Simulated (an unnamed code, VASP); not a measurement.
**K2Os: VASP beside the unnamed code**

INCAR

```
ALGO = Normal
EDIFF = 1E-7
EDIFFG = -0.04
ENCUT = 560
GGA = PE
GGA_COMPAT = F
IBRION = 2
ISIF = 3
ISMEAR = 0
LASPH = T
LCHARG = F
LREAL = F
LWAVE = F
NELM = 120
NELMIN = 4
NSW = 90
PREC = Accurate
SIGMA = 0.1
```

The input KPOINTS:

```
k-points
0
Gamma
  4 4 4
```

Contents of POSCAR:

```
K2Os
1.0
    0.0000000000      3.6661239700      3.6661239700
    3.6661239700      0.0000000000      3.6661239700
    3.6661239700      3.6661239700      0.0000000000
K Os
2 1
Direct
    0.2500000000      0.2500000000      0.2500000000
    0.7500000000      0.7500000000      0.7500000000
    0.0000000000      0.0000000000      0.0000000000
```

Input for the unnamed code:

```yaml
crystal:
  lattice:
    - [0.0, 3.66612397, 3.66612397]
    - [3.66612397, 0.0, 3.66612397]
    - [3.66612397, 3.66612397, 0.0]
  atoms:
    - { symbol: K, position: [0.25, 0.25, 0.25] }
    - { symbol: K, position: [0.75, 0.75, 0.75] }
    - { symbol: Os, position: [0.0, 0.0, 0.0] }
basis:
  ecutwfc: 420
kpoints:
  mp_grid: { grid: [4, 4, 4] }
hamiltonian:
  xc: pbe
scf:
  occupations: { method: gaussian, width: 0.1 }
  lower_state_search: "off"
output:
  forces: true
  stress: true
  eigenvalues: true
relax:
  adjacent_minimum: "off"
  f_tol: 0.04
  max_steps: 70
  cell: { stress_tol: 0.4 }
```

Alike in both runs: task relaxation of cell and atoms; functional PBE; k mesh 4 × 4 × 4; occupations gaussian, width 0.1 eV; no spin polarisation.

```csv
,VASP,unnamed code
version,VASP 6.6.1,unnamed code
potentials or method,"VASP PAW PBE potentials, release 64 (K_sv, Os_sv_GW), cutoff 560 eV","scalar-relativistic, plane waves, PAW"
valence electrons in the cell,34,34
```

VASP gave:

```
gap on the k mesh at the Fermi level, each at its own relaxed structure (eV)  : none
relaxed volume (Å³/atom)                                                      : 40.31
relaxed length of the cell vector where the two differ most in proportion (Å) : 5.551
```

Task: What did the unnamed code give for the same quantities?

Result: gap on the k mesh at the Fermi level, each at its own relaxed structure (eV): none; relaxed volume (Å³/atom): 40.05; relaxed length of the cell vector where the two differ most in proportion (Å): 5.539.

A gap of «none» marks a metal or a gap that the smearing closes.

The k mesh is coarse, so the values compare programs but aren't converged. Neither program's run includes spin-orbit coupling. Noted on VASP's run: the volume moved by over 15 %.

How long it took:

|  | VASP | unnamed code |
| --- | --- | --- |
| wall time | not given | 6.2 s |
| run on | 1 core | 1 thread |
| processor | AMD EPYC 7R43 (Zen 3) | Arm Neoverse V1 |
| launch command | `mpirun -np 1 vasp_std > vasp.out` | `dft run input.yaml --threads 1 --pin off --max-ram 2048MiB --backend cpu --events-out ev --progress --plain --runs-dir out` |

Each run was timed once on a shared host, so it is rough. The unnamed code's time covers its whole relaxation, of 4 steps. The unnamed code was a development build. These times show the scale of the cost.
